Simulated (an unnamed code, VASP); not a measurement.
Al3Cu: VASP beside the unnamed code

Contents of INCAR:

```
PREC = Accurate ; ENCUT = 520
EDIFF = 1E-6 ; ISMEAR = 0
SIGMA = 0.15 ; LREAL = F
LASPH = T ; NELM = 60
ALGO = Fast ; ISIF = 2
LWAVE = F ; LCHARG = F
NBANDS = 18
```

The input KPOINTS:

```
regular mesh
0
Gamma
  12 12 12
```

Contents of POSCAR:

```
Al3Cu
1.0
    4.1183805805      0.0000000000      0.0000000000
    0.0000000000      4.1183805805      0.0000000000
    0.0000000000      0.0000000000      3.6476496802
Al Cu
3 1
Direct
    0.0000000000      0.5000000000      0.5000000000
    0.5000000000      0.0000000000      0.5000000000
    0.5000000000      0.5000000000      0.0000000000
    0.0000000000      0.0000000000      0.0000000000
```

Input for the unnamed code:

```yaml
crystal:
  lattice:
    - [4.1183805805, 0.0, 0.0]
    - [0.0, 4.1183805805, 0.0]
    - [0.0, 0.0, 3.6476496802]
  atoms:
    - { symbol: Al, position: [0.0, 0.5, 0.5] }
    - { symbol: Al, position: [0.5, 0.0, 0.5] }
    - { symbol: Al, position: [0.5, 0.5, 0.0] }
    - { symbol: Cu, position: [0.0, 0.0, 0.0] }
basis:
  ecutwfc: 520.0
kpoints:
  mp_grid: { grid: [12, 12, 12] }
hamiltonian:
  xc: lda
  pseudopotentials: { kind: paw, paw: { folder: soft_1 } }
scf:
  occupations: { method: gaussian, width: 0.15 }
output:
  forces: true
  stress: true
  eigenvalues: true
```

Alike in both runs: task single point; functional LDA; k mesh 12 × 12 × 12; occupations gaussian, width 0.15 eV; no spin polarisation.

|  | VASP | unnamed code |
| --- | --- | --- |
| version | VASP 6.6.1 | unnamed code |
| potentials or method | VASP PAW LDA potentials, release 64 (Al, Cu), cutoff 520 eV | scalar-relativistic, plane waves, PAW |
| valence electrons in the cell | 20 | 28 |

```tsv
	VASP	unnamed code	unnamed code less VASP
gap on the k mesh at the Fermi level (eV)	none	none	-
pressure (GPa)	-5.9	-6.3	-0.41
traceless stress, the component that is largest in VASP (GPa)	5.76	5.74	-0.018
```

LDA's correlation is that of Perdew and Zunger in VASP and of Perdew and Wang (1992) in the unnamed code. A gap of «none» marks a metal or a gap that the smearing closes. VASP's potentials hold 20 valence electrons a cell and the unnamed code's 28, so a difference there can come from the potentials and not from the codes.

Cost of the runs:

- unnamed code: 17 s of wall time on 2 threads of an Arm Neoverse N1, started by `dft run input.yaml --threads 2 --pin off --max-ram 4096MiB --backend cpu --events-out ev --progress --plain --runs-dir out`.

Each time is that of a single run on a host shared with other jobs, which can slow it. A run may also have computed things that aren't shown. The unnamed code was a development build.
